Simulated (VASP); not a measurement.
Set up this calculation in VASP 6.6.1, as the native input.

* Task: single point
* Functional: PBE
* Potentials or basis: VASP PAW PBE potentials, release 64 (Ca_sv, O)
* Cutoff: 520 eV
* k mesh: 10 × 10 × 10
* Occupations: fermi-dirac, width 0.0612256 eV
* Spin: no spin polarisation
* Dipole correction: no
* Further INCAR settings: ALGO = Normal; EDIFF = 1e-07; NBANDS = 63

The structure of Ca2O5 (cubic X2O5 type) lies in POSCAR:

```
Ca2O5
1.0
    5.5637226882      0.0000000000      0.0000000000
    0.0000000000      5.5637226882      0.0000000000
    0.0000000000      0.0000000000      5.5637226882
Ca O
4 10
Direct
    0.0000000000      0.0000000000      0.0000000000
    0.5000000000      0.5000000000      0.0000000000
    0.5000000000      0.0000000000      0.5000000000
    0.0000000000      0.5000000000      0.5000000000
    0.5000000000      0.0000000000      0.0000000000
    0.0000000000      0.5000000000      0.0000000000
    0.0000000000      0.0000000000      0.5000000000
    0.5000000000      0.5000000000      0.5000000000
    0.7500000000      0.7500000000      0.2500000000
    0.7500000000      0.2500000000      0.7500000000
    0.2500000000      0.7500000000      0.7500000000
    0.7500000000      0.2500000000      0.2500000000
    0.2500000000      0.7500000000      0.2500000000
    0.2500000000      0.2500000000      0.7500000000
```

One way to write it, as run:

INCAR

```
ALGO = Normal
EDIFF = 1E-7
ENCUT = 520
GGA = PE
ISIF = 2
ISMEAR = -1
LASPH = T
LCHARG = F
LREAL = F
LWAVE = F
NBANDS = 63
NELM = 60
PREC = Accurate
SIGMA = 0.06122561905347299
```

KPOINTS

```
k-points
0
Gamma
  10 10 10
```

Potentials or basis: VASP PAW PBE potentials, release 64 (Ca_sv, O).

The run is started by

```sh
$ cat potpaw_PBE.64/Ca_sv/POTCAR potpaw_PBE.64/O/POTCAR > POTCAR
$ mpirun -np 1 vasp_std > vasp.out
```

It gave:

| Property | Result |
| --- | --- |
| Pressure | -1.6 GPa |
| Band gap on the k mesh | zero (bands 50 and 51 overlap by 0.22 eV) |

Caveat: semilocal functionals underestimate gaps, and a narrow one can read as zero.

Run time: 23 min on 1 thread of Intel Xeon 8259CL (shared host), peak memory 0.54 GiB.
